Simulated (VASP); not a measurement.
# O (Fmmm) in VASP: notebook

O is run at these levels: PBEsol; tasks: single point.

Program: VASP 6.6.1. These are calculated values, not measurements. Logs are shortened: lines on timing, memory, paths and dates and some standing lists are left out, and cuts for length are marked.

### 1 The cell of the first run

Symmetry: Fmmm, No. 69, orthorhombic system. The conventional cell has a = 3.218 Å, b = 3.229 Å, c = 8.680 Å, α = 90.00°, β = 90.00°, γ = 90.00°. Within 1.2 Å of O (site symmetry mm2) lie 1 O at 0.89 Å.

### 2 Single point, PBEsol (atoms shifted along a free coordinate)

Input file INCAR:

```
SYSTEM = O
PREC = Accurate
ENCUT = 600
EDIFF = 1E-6
ISMEAR = 0
SIGMA = 0.15
LREAL = .False.
LASPH = .True.
NELM = 120
ALGO = Normal
ISIF = 2
LWAVE = .False.
LCHARG = .True.
GGA = PS
LELF = .True.
LVHAR = .True.
NBANDS = 13
GGA_COMPAT = .False.
```

Input file KPOINTS:

```
Automatic mesh
0
Gamma
  20 20 20
  0 0 0
```

Input file POSCAR:

```
O
1.0
    0.0000000000      1.6090153032      4.3402002879
    1.6145318042      0.0000000000      4.3402002879
    1.6145318042      1.6090153032      0.0000000000
O
2
Direct
    0.0512616047      0.0512616047      0.9487383953
    0.9487383953      0.9487383953      0.0512616047
```

Potentials or basis: VASP PAW PBE potentials, release 64 (O).

Command:

```bash
cat potpaw_PBE.64/O/POTCAR > POTCAR
mpirun -np 1 vasp_std > vasp.out
```

OUTCAR:

```text
SYSTEM = O
   PREC = Accurate
   ENCUT = 600
   EDIFF = 1E-6
   ISMEAR = 0
   LREAL = .False.
   LASPH = .True.
   NELM = 120
   ISIF = 2
   GGA = PS

 ion  position               nearest neighbor table
   1  0.051  0.051  0.949-   2 0.89
   2  0.949  0.949  0.051-   1 0.89

 -----------------------------------------------------------------------------
|                                                                             |
|           W    W    AA    RRRRR   N    N  II  N    N   GGGG   !!!           |
|           W    W   A  A   R    R  NN   N  II  NN   N  G    G  !!!           |
|           W    W  A    A  R    R  N N  N  II  N N  N  G       !!!           |
|           W WW W  AAAAAA  RRRRR   N  N N  II  N  N N  G  GGG   !            |
|           WW  WW  A    A  R   R   N   NN  II  N   NN  G    G                |
|           W    W  A    A  R    R  N    N  II  N    N   GGGG   !!!           |
|                                                                             |
|     The distance between some ions is very small. Please check the          |
|     nearest-neighbor list in the OUTCAR file.                               |
|     I HOPE YOU KNOW WHAT YOU ARE DOING!                                     |
|                                                                             |
 -----------------------------------------------------------------------------

  LATTYP: Found a face centered orthorhombic cell.
 ALAT       =     3.2180306064
 B/A-ratio  =     1.0034284950
 C/A-ratio  =     2.6974263571

  Lattice vectors:

 A1 = (   1.6145318042,   0.0000000000,  -4.3402002879)
 A2 = (   0.0000000000,   1.6090153032,  -4.3402002879)
 A3 = (   1.6145318042,   1.6090153032,   0.0000000000)

Analysis of symmetry for initial positions (statically):
=====================================================================
 Subroutine PRICEL returns:
 Original cell was already a primitive cell.

 Routine SETGRP: Setting up the symmetry group for a
 face centered orthorhombic supercell.

 Subroutine GETGRP returns: Found  8 space group operations
 (whereof  8 operations were pure point group operations)
 out of a pool of  8 trial point group operations.

The static configuration has the point symmetry D_2h.

Analysis of symmetry for dynamics (positions and initial velocities):
=====================================================================
 Subroutine PRICEL returns:
 Original cell was already a primitive cell.

 Routine SETGRP: Setting up the symmetry group for a
 face centered orthorhombic supercell.

 Subroutine GETGRP returns: Found  8 space group operations
 (whereof  8 operations were pure point group operations)
 out of a pool of  8 trial point group operations.

The dynamic configuration has the point symmetry D_2h.

 Subroutine INISYM returns: Found  8 space group operations
 (whereof  8 operations are pure point group operations),
 and found     1 'primitive' translations

----------------------------------------------------------------------------------------

                                     Primitive cell

  volume of cell :      22.5500

  direct lattice vectors                    reciprocal lattice vectors
     0.000000000  1.609015303  4.340200288    -0.309687303  0.310749064  0.115202057
     1.614531804  0.000000000  4.340200288     0.309687303 -0.310749064  0.115202057
     1.614531804  1.609015303  0.000000000     0.309687303  0.310749064 -0.115202057

  length of vectors
     4.628851778  4.630772234  2.279395357     0.453588713  0.453588713  0.453588713

  position of ions in fractional coordinates (direct lattice)
     0.051261605  0.051261605  0.948738395
     0.948738395  0.948738395  0.051261605

  ion indices of the primitive-cell ions
   primitive index   ion index
                 1           1
                 2           2

----------------------------------------------------------------------------------------

 KPOINTS: Automatic mesh

Automatic generation of k-mesh.
 Grid dimensions read from file:
 generate k-points for:   20   20   20

 Generating k-lattice:

  Cartesian coordinates                     Fractional coordinates (reciprocal lattice)
    -0.015484365  0.015537453  0.005760103     0.050000000 -0.000000000 -0.000000000
     0.015484365 -0.015537453  0.005760103     0.000000000  0.050000000  0.000000000
     0.015484365  0.015537453 -0.005760103    -0.000000000  0.000000000  0.050000000

  Length of vectors
     0.022679436  0.022679436  0.022679436

  Shift w.r.t. Gamma in fractional coordinates (k-lattice)
     0.000000000  0.000000000  0.000000000

 Subroutine IBZKPT returns following result:
 ===========================================

 Found   1166 irreducible k-points:

 Following reciprocal coordinates:
            Coordinates               Weight
  0.000000  0.000000  0.000000      1.000000
  0.050000  0.000000  0.000000      8.000000
  0.100000  0.000000  0.000000      8.000000
  0.150000  0.000000  0.000000      8.000000
  0.200000  0.000000  0.000000      8.000000
  0.250000  0.000000  0.000000      8.000000
[... 16 lines left out ...]
 -0.400000  0.050000 -0.000000      8.000000
 -0.350000  0.050000 -0.000000      8.000000
 [... further k-points ...]
   k-points           NKPTS =   1166   k-points in BZ     NKDIM =   1166   number of bands    NBANDS=     13
   number of dos      NEDOS =    301   number of ions     NIONS =      2
   total plane-waves  NPLWV =  28800
   dimension x,y,z NGX =    40 NGY =   40 NGZ =   18
   dimension x,y,z NGXF=    80 NGYF=   80 NGZF=   36
   ions per type =               2
   NGX,Y,Z   is equivalent  to a cutoff of  14.37, 14.36, 13.13 a.u.
   NGXF,Y,Z  is equivalent  to a cutoff of  28.73, 28.72, 26.26 a.u.
 SYSTEM =  O
   PREC   = accura    normal or accurate (medium, high low for compatibility)
   ISTART =      0    job   : 0-new  1-cont  2-samecut
   ICHARG =      2    charge: 1-file 2-atom 10-const
   ISPIN  =      1    spin polarized calculation?
   LNONCOLLINEAR =      F non collinear calculations
   LSORBIT =      F    spin-orbit coupling
   LASPH  =      T    aspherical Exc in radial PAW
   ENCUT  =  600.0 eV  44.10 Ry    6.64 a.u.   9.24  9.25  4.55*2*pi/ulx,y,z
   NELM   =    120;   NELMIN=  2; NELMDL= -5     # of ELM steps
   EDIFF  = 0.1E-05   stopping-criterion for ELM
   LREAL  =      F    real-space projection
   EDIFFG = 0.1E-04   stopping-criterion for IOM
   NSW    =      0    number of steps for IOM
   IBRION =     -1    ionic relax: 0-MD 1-quasi-New 2-CG
   NFREE  =      0    steps in history (QN), initial steepest desc. (CG)
   ISIF   =      2    stress and relaxation
   ISYM   =      2    0-nonsym 1-usesym 2-fastsym
   POTIM  = 0.5000    time-step for ionic-motion
   TEBEG  =    0.0;   TEEND  =   0.0 temperature during run
   PSTRESS=    0.0 pullay stress
   NELECT =      12.0000    total number of electrons
   NUPDOWN=      -1.0000    fix difference up-down
   EMIN   =  10.00;   EMAX   =-10.00  energy-range for DOS
   EFERMI =   0.00;   METHOD = LEGACY
   ISMEAR =     0;   SIGMA  =   0.15  broadening in eV -4-tet -1-fermi 0-gaus
   EFERMI_NEDOS =   21; number of points for ismear=-14 and -15
   IALGO  =     38    algorithm
   IMIX   =      4    mixing-type and parameters
     AMIX     =   0.40;   BMIX     =  1.00
     AMIX_MAG =   1.60;   BMIX_MAG =  1.00
  volume/ion in A,a.u.               =      11.28        76.09
  Fermi-wavevector in a.u.,A,eV,Ry     =   1.326640  2.506986 23.945893  1.759973
  Thomas-Fermi vector in A             =   2.456012
   LORBIT       =      0    0 simple, 1 ext, 2 COOP (PROOUT), +10 PAW based schemes
   GGA     = PS    functional components
   LHFCALC =     F    Hartree Fock is set to
   AEXX    =    0.0000 exact exchange contribution
   IVDW    =     0    specifies the selected vdW correction
   LEPSILON=     F    determine dielectric tensor
   LRPA    =     F    only Hartree local field effects (RPA)
 non-spin polarized calculation
 Gauss-broadening in eV      SIGMA  =   0.15
  energy-cutoff  :      600.00
  volume of cell :       22.55
 maximum number of plane-waves:       781
 NGX is ok and might be reduce to    40

 number of electron      11.9999998 magnetization

 Free energy of the ion-electron system (eV)
  ---------------------------------------------------
  ext. energy  EPLUGINS =         0.00000000
  ---------------------------------------------------
  free energy    TOTEN  =         0.35472804 eV

  energy without entropy =        0.35804320  energy(sigma->0) =        0.35638562

 E-fermi :   3.4897     XC(G=0):  -8.9423

 val. band max:        3.3767068016   @ k =   0.4000  -0.1000   0.3000
 cond. band min:       3.6019343609   @ k =   0.2500   0.0000   0.2500
 fundamental gap:      0.2252275593
 Fermi energy:         3.4897169134

 k-point     1 :       0.0000    0.0000    0.0000
  band No.  band energies     occupation
      1     -37.4386      2.00000
      2     -12.8281      2.00000
      3     -10.5732      2.00000
      4     -10.5646      2.00000
      5      -9.9087      2.00000
      6       5.4152      0.00000
      7       5.4239      0.00000
      8       8.5418      0.00000
      9      11.3713      0.00000
     10      16.7624      0.00000
     11      19.0442      0.00000
     12      23.7847      0.00000
     13      29.0851      0.00000

 k-point     2 :       0.0500    0.0000    0.0000
  band No.  band energies     occupation
      1     -37.4253      2.00000
      2     -12.7992      2.00000
      3     -10.8152      2.00000
      4     -10.5593      2.00000
      5      -9.7206      2.00000
      6       5.2914      0.00000
      7       5.4301      0.00000
      8       8.5899      0.00000
      9      11.4585      0.00000
     10      16.8492      0.00000
     11      19.1203      0.00000
     12      23.8068      0.00000
     13      28.7684      0.00000

 k-point     3 :       0.1000    0.0000    0.0000
  band No.  band energies     occupation
      1     -37.3891      2.00000
      2     -12.7143      2.00000
      3     -11.2867      2.00000
      4     -10.5321      2.00000
      5      -9.4167      2.00000
      6       4.9266      0.00000
      7       5.4602      0.00000
      8       8.7330      0.00000
      9      11.7140      0.00000
     10      17.0971      0.00000
     11      19.3276      0.00000
     12      23.8408      0.00000
     13      27.9204      0.00000

 k-point     4 :       0.1500    0.0000    0.0000
  band No.  band energies     occupation
      1     -37.3322      2.00000
      2     -12.5782      2.00000
      3     -11.8304      2.00000
      4     -10.4895      2.00000
      5      -9.1244      2.00000
      6       4.3760      0.00000
      7       5.5076      0.00000
      8       8.9678      0.00000
      9      12.1193      0.00000
     10      17.4726      0.00000
     11      19.6031      0.00000
     12      23.7523      0.00000
     13      26.8836      0.00000

 k-point     5 :       0.2000    0.0000    0.0000
  band No.  band energies     occupation
      1     -37.2596      2.00000
      2     -12.4188      2.00000
      3     -12.3792      2.00000
      4     -10.4352      2.00000
      5      -8.8567      2.00000
      6       3.7077      0.03986
      7       5.5678      0.00000
      8       9.2912      0.00000
      9      12.6460      0.00000
     10      17.9218      0.00000
     11      19.8539      0.00000
     12      23.2392      0.00000
     13      26.1910      0.00000
[... 257 lines left out ...]
 k-point    22 :      -0.4500    0.0500   -0.0000
  band No.  band energies     occupation
      1     -36.9018      2.00000
      2     -14.5054      2.00000
      3     -11.4040      2.00000
      4     -10.1740      2.00000
      5      -7.9775      2.00000
      6       0.7733      2.00000
      7       5.8582      0.00000
      8      12.2525      0.00000
      9      14.8062      0.00000
     10      17.4984      0.00000
     11      18.4156      0.00000
     12      22.9696      0.00000
     13      23.8369      0.00000

 k-point    23 :      -0.4000    0.0500   -0.0000
  band No.  band energies     occupation
      1     -36.9157      2.00000
      2     -14.4361      2.00000
      3     -11.4424      2.00000
      4     -10.1840      2.00000
      5      -8.0124      2.00000
      6       0.8823      2.00000
      7       5.8467      0.00000
      8      11.8842      0.00000
      9      15.2857      0.00000
     10      17.1480      0.00000
     11      18.7310      0.00000
     12      22.1225      0.00000
     13      24.7933      0.00000

 k-point    24 :      -0.3500    0.0500   -0.0000
  band No.  band energies     occupation
      1     -36.9558      2.00000
      2     -14.2312      2.00000
      3     -11.5603      2.00000
      4     -10.2128      2.00000
      5      -8.1018      2.00000
      6       1.1955      2.00000
      7       5.8142      0.00000
      8      11.3028      0.00000
      9      15.3285      0.00000
     10      17.3259      0.00000
     11      19.2876      0.00000
     12      21.2924      0.00000
     13      25.8445      0.00000

 [... further k-points ...]

------------------------ aborting loop because EDIFF is reached ----------------------------------------

  FORCE on cell =-STRESS in cart. coord.  units (eV):
  Direction    XX          YY          ZZ          XY          YZ          ZX
  --------------------------------------------------------------------------------------
  -------------------------------------------------------------------------------------
  Total        0.3224962      0.3308814     85.6946207      0.0000000      0.0000000      0.0000000
  in kB       22.9133492     23.5091204   6088.6021553      0.0000000      0.0000000      0.0000000
  external PRESSURE =    2045.0082083 kB  Pullay stress =       0.0000000 kB

 VOLUME and BASIS-vectors are now :
 -----------------------------------------------------------------------------
  energy-cutoff  :      600.00
  volume of cell :       22.55
      direct lattice vectors                 reciprocal lattice vectors
     0.000000000  1.609015303  4.340200288    -0.309687303  0.310749064  0.115202057
     1.614531804  0.000000000  4.340200288     0.309687303 -0.310749064  0.115202057
     1.614531804  1.609015303  0.000000000     0.309687303  0.310749064 -0.115202057

 POSITION                                       TOTAL-FORCE (eV/Angst)
 -----------------------------------------------------------------------------------
      1.61453      1.60902      0.44497         0.000000      0.000000     96.636210
      1.61453      1.60902      8.23543         0.000000      0.000000    -96.636210
 -----------------------------------------------------------------------------------
    total drift:                                0.000000      0.000000     -0.000000

  FREE ENERGIE OF THE ION-ELECTRON SYSTEM (eV)
  ---------------------------------------------------
  free  energy   TOTEN  =         0.3547280361 eV

  energy  without entropy=        0.3580431971  energy(sigma->0) =        0.35638562
```

It took 15 min on 1 thread of Oxide Virtual Turin-like, shared host; peak memory 0.39 GiB.

Results:

```yaml
Free_energy: 0.3547 eV
Pressure: 204.5 GPa
Largest_force: 96.636 eV/Å
Band_gap_on_the_k_mesh: zero (bands 6 and 7 overlap by 3.30 eV)
```

Forces in eV/Å, atoms in the order of the input:
```
O     0.000   0.000  96.636
O     0.000   0.000 -96.636
```

Stress tensor (GPa, compression positive):
```
  2.29   0.00   0.00
  0.00   2.35   0.00
  0.00   0.00 608.86
```

Caveat: the cell differs from its parent crystal (atoms shifted along a free coordinate); the standard files for N, O and F lose accuracy on very short bonds; spin is off for a triplet molecule; atoms lie so close that the PAW spheres overlap strongly, which falsifies energies and pressures; the stress differs along the axes, from 2 to 609 GPa; this functional lacks dispersion, which holds the molecules together, so the pressure and a relaxed volume are unreliable; the PAW data sets were made with another functional, which shifts forces and pressure a little.

[end of part 1 of 2]

The gap in the log of VASP goes by the Fermi energy; the results here count the filled bands.